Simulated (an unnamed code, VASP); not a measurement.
## One calculation of AlGa2As3, two programs

```
Al Ga As
1.0
    -2.03191    2.03191    8.58529
     2.03191   -2.03191    8.58529
     2.03191    2.03191   -8.58529
Al Ga As
1 2 3
Cartesian
  0.0000 0.0000 8.5853
  0.0000 0.0000 14.3105
  0.0000 0.0000 2.8601
  2.0319 0.0000 7.1642
  2.0319 0.0000 1.4211
  0.0000 2.0319 4.2926
```

Alike in both runs: task relaxation of cell and atoms; functional PBE; k mesh 10 × 10 × 10; occupations gaussian, width 0.02 eV; no spin polarisation.

|  | VASP | unnamed code |
| --- | --- | --- |
| version | VASP 6.6.1 | unnamed code |
| potentials or method | VASP PAW PBE potentials, release 64 (Al, Ga_d, As) | scalar-relativistic, plane waves, PAW |
| plane-wave cutoff (eV) | 600 | 420 |
| valence electrons in the cell | 44 | 74 |

The unnamed code gave:

| Property | Result |
| --- | --- |
| gap on the k mesh at the Fermi level, each at its own relaxed structure (eV) | 0.64 |
| relaxed volume (Å³/atom) | 23.64 |
| relaxed length of the cell vector where the two differ most in proportion (Å) | 9.073 |

Q: Estimate VASP's values.

A: gap on the k mesh at the Fermi level, each at its own relaxed structure (eV): 0.63; relaxed volume (Å³/atom): 23.71; relaxed length of the cell vector where the two differ most in proportion (Å): 9.069.

VASP's potentials hold 44 valence electrons a cell and the unnamed code's 74, so a difference there can come from the potentials and not from the codes.

Run times:

- unnamed code: 218 s of wall time on 1 thread of an Arm Neoverse V2, started by `dft run input.yaml --threads 1 --pin off --max-ram 2560MiB --backend cpu --events-out ev --progress --plain --runs-dir out`.

Each time is that of a single run on a shared host, so it is rough. The unnamed code's time covers its whole relaxation, of 3 steps. The unnamed code was a development build.
